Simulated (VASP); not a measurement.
# HfO2: electric field gradients with PBE

Crystal: HfO2.

```
Hf O
1.0
    -3.55802    3.55802    5.17186
     3.55802   -3.55802    5.17186
     3.55802    3.55802   -5.17186
Hf O
8 16
Cartesian
  1.7790 1.7790 2.5859
  1.7790 1.7790 -2.5859
  1.7790 -1.7790 2.5859
  -1.7790 1.7790 2.5859
  0.0000 0.0000 0.0000
  0.0000 0.0000 5.1719
  0.0000 3.5580 0.0000
  3.5580 0.0000 0.0000
  0.0000 1.7790 3.6059
  3.5580 -1.7790 3.6059
  3.5580 1.7790 -1.5660
  3.5580 1.7790 3.6059
  1.7790 0.0000 4.1519
  -1.7790 3.5580 4.1519
  1.7790 3.5580 4.1519
  1.7790 3.5580 -1.0199
  1.7790 0.0000 1.5660
  1.7790 0.0000 6.7379
  1.7790 3.5580 1.5660
  5.3370 0.0000 1.5660
  0.0000 1.7790 1.0199
  0.0000 1.7790 6.1918
  0.0000 5.3370 1.0199
  3.5580 1.7790 1.0199
```

- Program: VASP 6.6.1
- Task: electric field gradients
- Functional: PBE
- Potentials or basis: VASP PAW PBE potentials, release 64 (Hf_pv, O)
- Cutoff: 520 eV
- k mesh: 4 × 4 × 4
- Occupations: gaussian, width 0.01 eV
- Spin: no spin polarisation
- Dipole correction: no
- Further INCAR settings: LREAL = Auto; ALGO = Normal; EDIFF = 1e-08; NBANDS = 106

```
Pressure                                : 6.5 GPa
Largest force                           : 0.101 eV/Å
Band gap on the k mesh                  : 4.76 eV
Largest electric field gradient by atom : Hf +120.4; O +10.2 V/Å²
```

Forces on the atoms (eV/Å):
```
Hf   0.000  0.000  0.000
Hf   0.000  0.000  0.000
Hf   0.000  0.000  0.000
Hf   0.000  0.000  0.000
Hf   0.000  0.000  0.000
Hf   0.000  0.000  0.000
Hf   0.000  0.000  0.000
Hf   0.000  0.000  0.000
O    0.000  0.000  0.101
O    0.000  0.000  0.101
O    0.000  0.000  0.101
O    0.000  0.000  0.101
O    0.000  0.000 -0.101
O    0.000  0.000 -0.101
O    0.000  0.000 -0.101
O    0.000  0.000 -0.101
O    0.000  0.000 -0.101
O    0.000  0.000 -0.101
O    0.000  0.000 -0.101
O    0.000  0.000 -0.101
O    0.000  0.000  0.101
O    0.000  0.000  0.101
O    0.000  0.000  0.101
O    0.000  0.000  0.101
```

Stress tensor (GPa, compression positive):
```
6.74 0.00 0.00
0.00 6.74 0.00
0.00 0.00 5.96
```

Levels at points of the mesh, in eV from the valence-band top:
| k point | band 85 | band 86 | band 87 | band 88 | band 89 | band 90 | band 91 | band 92 |
| --- | --- | --- | --- | --- | --- | --- | --- | --- |
| (0.00, 0.00, 0.00) | -0.54 | -0.12 | -0.08 | -0.08 | 4.76 | 4.76 | 5.29 | 5.29 |
| (0.50, 0.00, 0.00) | -0.54 | -0.54 | -0.32 | -0.32 | 5.28 | 5.28 | 5.48 | 5.48 |
| (0.50, 0.50, 0.00) | -0.19 | -0.19 | -0.02 | -0.02 | 5.51 | 5.51 | 5.51 | 5.51 |
| (0.50, 0.50, 0.50) | -0.05 | -0.05 | 0.00 | 0.00 | 5.16 | 5.16 | 5.16 | 5.16 |

Electric field gradients, principal values (V/Å²):
```
atom    least   middle  greatest (by size)
1 Hf  -60.189  -60.190             120.380
2 Hf  -60.189  -60.190             120.380
3 Hf  -60.189  -60.190             120.380
4 Hf  -60.189  -60.190             120.380
5 Hf  -60.189  -60.190             120.380
6 Hf  -60.189  -60.190             120.380
7 Hf  -60.189  -60.190             120.380
8 Hf  -60.189  -60.190             120.380
 9 O   -4.140   -6.035              10.175
10 O   -4.140   -6.035              10.175
11 O   -4.140   -6.035              10.175
12 O   -4.140   -6.035              10.175
13 O   -4.140   -6.035              10.175
14 O   -4.140   -6.035              10.175
15 O   -4.140   -6.035              10.175
16 O   -4.140   -6.035              10.175
17 O   -4.140   -6.035              10.175
18 O   -4.140   -6.035              10.175
19 O   -4.140   -6.035              10.175
20 O   -4.140   -6.035              10.175
21 O   -4.140   -6.035              10.175
22 O   -4.140   -6.035              10.175
23 O   -4.140   -6.035              10.175
24 O   -4.140   -6.035              10.175
```

Run time: 17 min on 1 thread of Intel Xeon 8481C (shared host), peak memory 0.53 GiB.

Caveat: the cell stands under pressure; without QUAD_EFG the Cq values of the log hold for a quadrupole moment of 1 mb, not for the nuclei; spin-orbit coupling is left out, which moves the levels of the heavy elements. A k mesh can miss the band edges.
